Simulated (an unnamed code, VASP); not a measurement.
## Ga in VASP and in the unnamed code

```
Ga
1.0
     2.25535   -3.82240    0.00000
     2.25535    3.82240    0.00000
     0.00000    0.00000    4.65220
Ga
4
Direct
  0.15250 0.84750 0.07850
  0.65250 0.34750 0.42150
  0.84750 0.15250 0.92150
  0.34750 0.65250 0.57850
```

Change from the starting cell: zz strain of +3 %, PAW files.

Alike in both runs: task electric field gradients; functional PBE; k mesh 9 × 9 × 8; occupations fermi-dirac, width 0.05 eV; no spin polarisation.

```csv
,VASP,unnamed code
version,VASP 6.6.1,unnamed code
potentials or method,"VASP PAW PBE potentials, release 64 (Ga_d)","PAW with the unnamed code's default frozen-core files, scalar-relativistic"
plane-wave cutoff (eV),400,420
valence electrons in the cell,52,52
```

VASP gave:

* rms of the force components (eV/Å): 0.297
* size of Vzz on the site where it differs most (V/Å²): 50.4

Which values does the unnamed code return?

rms of the force components (eV/Å): 0.297; size of Vzz on the site where it differs most (V/Å²): 52.6.

Atom by atom the forces differ by 0.001 eV/Å (rms over components).

How long it took:

|  | VASP | unnamed code |
| --- | --- | --- |
| wall time | not given | 22 s |
| run on | 1 core | 1 thread |
| processor | virtual AMD Turin | Arm Neoverse V1 |
| launch command | `mpirun -np 1 vasp_std > vasp.out` | `dft run input.yaml --threads 1 --pin off --max-ram 6144MiB --backend cpu --events-out ev --progress --plain --runs-dir out` |

Each time is that of a single run on a host shared with other jobs, which can slow it. A run may also have computed things that aren't shown. The unnamed code was a development build.
